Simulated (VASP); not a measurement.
A run of VASP 6.6.1 is set up as follows.

INCAR

```
PREC = Accurate
ENCUT = 600
EDIFF = 1E-6
ISMEAR = -1
SIGMA = 0.02
LREAL = False
LASPH = True
NELM = 120
ALGO = Normal
ISIF = 2
LWAVE = False
LCHARG = True
GGA = CA
LELF = True
LVHAR = True
NBANDS = 16
GGA_COMPAT = False
```

File KPOINTS:

```
regular mesh
0
Gamma
  8 8 8
```

The input POSCAR:

```
MgSiSb2
1.0
    2.2016959716      1.2711497619      7.3392527660
   -2.2016959716      1.2711497619      7.3392527660
    0.0000000000     -2.5422995238      7.3392527660
Mg Si Sb
1 1 2
Direct
    1.0048735327      0.0048735327      0.0048735327
    0.4928183649      0.4928183649      0.4928183649
    0.3793102662      0.3793102662      0.3793102662
    0.8729978363      0.8729978363      0.8729978363
```

Potentials or basis: VASP PAW LDA potentials, release 64 (Mg, Si, Sb).

The run is started by

```sh
$ cat potpaw_LDA.64/Mg/POTCAR potpaw_LDA.64/Si/POTCAR potpaw_LDA.64/Sb/POTCAR > POTCAR
$ mpirun -np 1 vasp_std > vasp.out
```

**Question.** Estimate the pressure.

**Answer.** -1.5 GPa.

**Question.** What does it give for the largest force?

**Answer.** 0.137 eV/Å.

**Question.** Predict the band gap on the k mesh.

**Answer.** Zero (bands 8 and 9 overlap by 0.51 eV).

Forces on the atoms (eV/Å):
```
Mg   0.000  0.000 -0.059
Si   0.000  0.000  0.137
Sb   0.000  0.000 -0.091
Sb   0.000  0.000  0.012
```

Caveat: spin-orbit coupling is left out, which moves the levels of the heavy elements.

The LDA single point behind this (4 atoms in its input) took 4.5 min of wall time on one MPI rank of Intel Xeon 6975P-C (Granite Rapids). The host was shared, so the time is rough.
